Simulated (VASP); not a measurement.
Set up this calculation in VASP 6.6.1, as the native input.

| Quantity | Value |
| --- | --- |
| Task | single point |
| Functional | PBE |
| Potentials or basis | VASP PAW PBE potentials, release 64 (Tb_3, Si, F), 4f in core |
| Cutoff | 600 eV |
| k mesh | 6 × 6 × 2 |
| Occupations | gaussian, width 0.1 eV |
| Spin | no spin polarisation |
| Dipole correction | no |
| Further INCAR settings | ALGO = Normal; EDIFF = 1e-06; NBANDS = 30 |

The structure of Tb3Si2F lies in POSCAR:

```
Tb3Si2F
1.0
    4.7107425029      0.0000000032      0.0000000000
   -2.3553712542      4.0796226766      0.0000000000
    0.0000000000      0.0000000000     10.8153798826
Tb Si F
3 2 1
Direct
    0.0000000000      0.0000000000      0.1981151080
    0.0000000000      0.0000000000      0.8018848920
    0.0000000000      0.0000000000      0.5000000000
    0.3333333333      0.6666666667      0.5000000000
    0.6666666667      0.3333333333      0.5000000000
    0.0000000000      0.0000000000      0.0000000000
```

The cell was generated, and may not be a known phase.

One way to write it, as run:

INCAR

```
SYSTEM = Tb3Si2F
ALGO     = Normal         ! electronic algorithm
EDIFF    = 1E-6           ! SCF threshold, eV
ENCUT    = 600            ! plane-wave cutoff, eV
GGA      = PE             ! functional
GGA_COMPAT= .False.      
ISIF     = 2              ! what is computed and relaxed
ISMEAR   = 0              ! smearing method
LASPH    = .True.         ! aspherical terms in the spheres
LCHARG   = .True.         ! write CHGCAR
LELF     = .True.         ! ELF
LMAXMIX  = 6              ! l up to which the mixer works
LREAL    = .False.        ! projectors in reciprocal space
LVHAR    = .True.       
LWAVE    = .False.        ! write WAVECAR
NBANDS   = 30             ! bands
NELM     = 200            ! most SCF steps
PREC     = Accurate       ! precision mode
SIGMA    = 0.1            ! smearing width, eV
```

KPOINTS

```
k-points
0
Gamma
  6 6 2
  0 0 0
```

Potentials or basis: VASP PAW PBE potentials, release 64 (Tb_3, Si, F), 4f in core.

Launch:

```sh
$ cat potpaw_PBE.64/Tb_3/POTCAR potpaw_PBE.64/Si/POTCAR potpaw_PBE.64/F/POTCAR > POTCAR
$ mpirun -np 1 vasp_std > vasp.out
```

Results of the run:

The pressure is 0.6 GPa, the largest force is 0.164 eV/Å and the band gap on the k mesh is zero (bands 21 and 22 overlap by 0.17 eV).

Caveat: spin-orbit coupling is left out, which moves the levels of the heavy elements; the 4f electrons are frozen in the core, so they carry no moment and show no levels; the run has no spin polarisation.

Wall time 78 s on 1 thread of Intel(R) Xeon(R) 6975P-C (Granite Rapids), with other jobs on the host, peak memory 0.42 GiB.
